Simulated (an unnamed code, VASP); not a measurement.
# FeO in VASP and in the unnamed code

INCAR

```
SYSTEM = FeO
PREC     = Accurate       ! precision mode
ENCUT    = 520            ! plane-wave cutoff, eV
EDIFF    = 1E-6           ! SCF threshold, eV
ISMEAR   = -1             ! smearing method
SIGMA    = 0.05           ! smearing width, eV
LREAL    = .False.        ! projectors in reciprocal space
LASPH    = .True.         ! aspherical terms in the spheres
NELM     = 150            ! most SCF steps
ALGO     = Normal         ! electronic algorithm
ISIF     = 2              ! what is computed and relaxed
LWAVE    = .False.        ! write WAVECAR
LCHARG   = .False.        ! write CHGCAR
ISPIN    = 2              ! spin polarisation
MAGMOM   = 3 -3 0 0       ! initial moments
LORBIT   = 11             ! projections on sites
LMAXMIX  = 4              ! l up to which the mixer works
GGA      = PS             ! functional
NBANDS   = 26             ! bands
```

File KPOINTS:

```
Automatic mesh
0
Gamma
  9 9 5
  0 0 0
```

File POSCAR:

```
FeO
1.0
    3.0458920022      0.0000000000      0.0000000000
    0.0000000000      3.0458920022      0.0000000000
    0.0000000000      0.0000000000      5.4642115070
Fe O
2 2
Direct
    0.5000000000      0.0000000000      0.5000000000
    0.0000000000      0.5000000000      0.0000000000
    0.5000000000      0.5000000000      0.2500000000
    0.5000000000      0.5000000000      0.7500000000
```

input.yaml

```yaml
crystal:
  lattice:
    - [3.0458920022, 0.0, 0.0]
    - [0.0, 3.0458920022, 0.0]
    - [0.0, 0.0, 5.464211507]
  atoms:
    - { symbol: Fe, position: [0.5, 0.0, 0.5], spin: 3.0 }
    - { symbol: Fe, position: [0.0, 0.5, 0.0], spin: -3.0 }
    - { symbol: O, position: [0.5, 0.5, 0.25] }
    - { symbol: O, position: [0.5, 0.5, 0.75] }
hamiltonian:
  xc: pbesol
  pseudopotentials: { kind: paw }
magnetization:
  spin_polarized: true
kpoints:
  mp_grid: { grid: [9, 9, 5] }
scf:
  occupations: { method: fermi_dirac, width: 0.05 }
output:
  forces: true
  stress: true
  eigenvalues: true
  write_density: true
  write_potential: true
  elf: true
  volumetric_format: npy
```

Alike in both runs: task single point; functional PBEsol; k mesh 9 × 9 × 5; occupations fermi-dirac, width 0.05 eV; collinear spin.

|  | VASP | unnamed code |
| --- | --- | --- |
| version | VASP 6.6.1 | unnamed code |
| potentials or method | VASP PAW PBE potentials, release 64 (Fe, O) | unnamed-code PAW |
| plane-wave cutoff (eV) | 520 | 420 |
| valence electrons in the cell | 28 | 44 |

VASP gave:

- gap on the k mesh at the Fermi level (eV): none
- pressure (GPa): -18.2
- traceless stress, the component that is largest in VASP (GPa): -2.78
- net moment per atom (μB): 0.00
- size of the moment on the site where the two differ most (μB): 3.32

Q: Which values does the unnamed code return?

A: gap on the k mesh at the Fermi level (eV): none; pressure (GPa): -18.4; traceless stress, the component that is largest in VASP (GPa): -3.06; net moment per atom (μB): 0.00; size of the moment on the site where the two differ most (μB): 3.13.

VASP's potentials were made for PBE, not for PBEsol. Site moments also hang on the region over which each program counts them. A gap of «none» marks a metal or a gap that the smearing closes. With one functional, cell and mesh, what is left measures potentials, basis and numerics. VASP's potentials hold 28 valence electrons a cell and the unnamed code's 44, so a difference there can come from the potentials and not from the codes.

How long it took:

|  | VASP | unnamed code |
| --- | --- | --- |
| wall time | not given | 3.9 s |
| run on | 1 core | 2 threads |
| processor | Intel Xeon 6975P-C (Granite Rapids) | AMD EPYC 9R45 (Zen 5) |
| launch command | `mpirun -np 1 vasp_std > vasp.out` | `dft run input.yaml --threads 2 --pin off --max-ram 5632MiB --backend cpu --events-out ev --progress --plain --runs-dir out` |

Each time is that of a single run on a host shared with other jobs, which can slow it. A time includes anything else that the run computed. The unnamed code was a development build. These times show the scale of the cost.
